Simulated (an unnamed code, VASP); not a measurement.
# Co in VASP and in the unnamed code

The input INCAR:

```
  PREC = Accurate
  ENCUT = 690
  EDIFF = 1E-7
  ISMEAR = -1
  SIGMA = 0.05
  LREAL = False
  LASPH = True
  NELM = 200
  ALGO = Normal
  ISIF = 3
  LWAVE = False
  LCHARG = False
  ISPIN = 2
  MAGMOM = 1.7
  LORBIT = 11
  LMAXMIX = 4
  IBRION = 2
  NSW = 80
  EDIFFG = -0.01
  GGA_COMPAT = False
  NELMIN = 4
```

The input KPOINTS:

```
regular mesh
0
Gamma
  16 16 16
```

File POSCAR:

```
Co
1.0
   -1.4041371717      1.4041371717      1.4041371717
    1.4041371717     -1.4041371717      1.4041371717
    1.4041371717      1.4041371717     -1.4041371717
Co
1
Direct
    0.0000000000      0.0000000000      0.0000000000
```

Input for the unnamed code:

```yaml
crystal:
  lattice:
    - [-1.4041371717, 1.4041371717, 1.4041371717]
    - [1.4041371717, -1.4041371717, 1.4041371717]
    - [1.4041371717, 1.4041371717, -1.4041371717]
  atoms:
    - { symbol: Co, position: [0.0, 0.0, 0.0], spin: 1.7 }
hamiltonian:
  xc: lda
  pseudopotentials:
    kind: paw
    paw:
      Co: "pseudopotentials/Co.paw"
basis:
  ecutwfc: 420
  fft_grid_basis: typed
kpoints:
  mp_grid: { grid: [16, 16, 16], shift: [0, 0, 0] }
magnetization:
  spin_polarized: true
scf:
  occupations: { method: fermi_dirac, width: 0.05 }
relax:
  max_steps: 60
  f_tol: 0.01
  cell: {}
```

Alike in both runs: task relaxation of cell and atoms; functional LDA; k mesh 16 × 16 × 16; occupations fermi-dirac, width 0.05 eV; collinear spin.

|  | VASP | unnamed code |
| --- | --- | --- |
| version | VASP 6.6.1 | unnamed code |
| potentials or method | VASP PAW LDA potentials, release 64 (Co_sv) | plane waves (420 eV) with PAW, scalar-relativistic |
| plane-wave cutoff (eV) | 690 | 420 |
| valence electrons in the cell | 17 | 17 |

|  | VASP | unnamed code | unnamed code less VASP |
| --- | --- | --- | --- |
| net moment per atom (μB) | 1.62 | 1.65 | +0.030 |
| size of the moment on the site where the two differ most (μB) | 1.64 | 1.69 | +0.045 |
| relaxed volume (Å³/atom) | 10.18 | 10.21 | +0.027 |
| relaxed length of the cell vector where the two differ most in proportion (Å) | 2.365 | 2.367 | +0.0021 |

The unnamed code warns that its potentials were made for another functional, while VASP's fit it. LDA's correlation is that of Perdew and Zunger in VASP and of Perdew and Wang (1992) in the unnamed code. Site moments also hang on the region over which each program counts them.

Time and hardware:

- unnamed code: 14 s of wall time on 2 threads of an Intel Xeon 6975P-C (Granite Rapids).

Each time is that of a single run on a host shared with other jobs, which can slow it. The unnamed code's time covers its whole relaxation, of 8 steps. The unnamed code was a development build. These times show the scale of the cost.
